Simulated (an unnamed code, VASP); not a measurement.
**Sb: VASP beside the unnamed code**

```
Sb
1.0
     2.14783    1.24005    3.66004
    -2.14783    1.24005    3.66004
     0.00000   -2.48010    3.66004
Sb
2
Cartesian
  0.0000 0.0000 2.5869
  0.0000 0.0000 8.3932
```

Alike in both runs: functional LDA; k mesh 10 × 10 × 10; occupations gaussian, width 0.01 eV; no spin polarisation.

The unnamed code relaxed the structure, and its values are those at the end. VASP's run is a single point on that final structure, the one shown.

```csv
,VASP,unnamed code
version,VASP 6.6.1,unnamed code
potentials or method,"VASP PAW LDA potentials, release 64 (Sb)","scalar-relativistic, plane waves, PAW"
plane-wave cutoff (eV),520,420
valence electrons in the cell,10,30
```

VASP gave:

| Quantity | Value |
| --- | --- |
| gap on the k mesh at the Fermi level (eV) | none |
| pressure (GPa) | 0.3 |
| rms of the force components (eV/Å) | 0.037 |

Problem. What did the unnamed code give for the same quantities?

Solution. gap on the k mesh at the Fermi level (eV): none; pressure (GPa): 0.0; rms of the force components (eV/Å): 0.000.

The unnamed code warns that its potentials were made for another functional, while VASP's fit it. LDA's correlation is that of Perdew and Zunger in VASP and of Perdew and Wang (1992) in the unnamed code. A gap of «none» marks a metal or a gap that the smearing closes. VASP's potentials hold 10 valence electrons a cell and the unnamed code's 30, so a difference there can come from the potentials and not from the codes.

Neither program's run includes spin-orbit coupling.

How long it took:

|  | VASP | unnamed code |
| --- | --- | --- |
| wall time | not given | 15 s |
| run on | 1 core | 2 threads |
| processor | AMD EPYC 9R45 (Zen 5) | Intel Xeon at 2.3 GHz |
| launch command | `mpirun -np 1 vasp_std > vasp.out` | `dft run input.yaml --threads 2 --pin off --max-ram 6144MiB --backend cpu --events-out ev --progress --plain --runs-dir out` |

Each run was timed once on a host shared with other jobs, which can slow it. The unnamed code's time covers its whole relaxation, of 5 steps. The unnamed code was a development build.
